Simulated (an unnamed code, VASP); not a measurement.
Two plane-wave programs on Mg2Sn

```
Sn Mg
1.0
     0.00000    3.41340    3.41340
     3.41340    0.00000    3.41340
     3.41340    3.41340    0.00000
Sn Mg
1 2
Cartesian
  0.0000 0.0000 0.0000
  1.7067 1.7067 1.7067
  5.1201 5.1201 5.1201
```

Alike in both runs: task single point; functional r2SCAN; k mesh 6 × 6 × 6; occupations fermi-dirac, width 0.02 eV; no spin polarisation.

```csv
,VASP,unnamed code
version,VASP 6.6.1,unnamed code
potentials or method,"VASP PAW PBE potentials, release 64 (Sn_d, Mg_sv)","plane waves, PAW"
plane-wave cutoff (eV),920,500
valence electrons in the cell,34,34
```

|  | VASP | unnamed code | unnamed code less VASP |
| --- | --- | --- | --- |
| pressure (GPa) | -1.2 | -1.3 | -0.11 |

VASP's potentials were made for PBE, not for r2SCAN.

How long it took:

|  | VASP | unnamed code |
| --- | --- | --- |
| wall time | not given | 2.2 s |
| run on | 1 core | 2 threads |
| processor | AMD EPYC 7R43 (Zen 3) | Arm Neoverse V2 |
| launch command | `mpirun -np 1 vasp_std > vasp.out` | `dft run input.yaml --threads 2 --pin off --max-ram 2764MiB --backend cpu --events-out ev --progress --plain --runs-dir out` |

Each run was timed once on a shared host, so it is rough. A time includes anything else that the run computed. The unnamed code was a development build. These times show the scale of the cost.
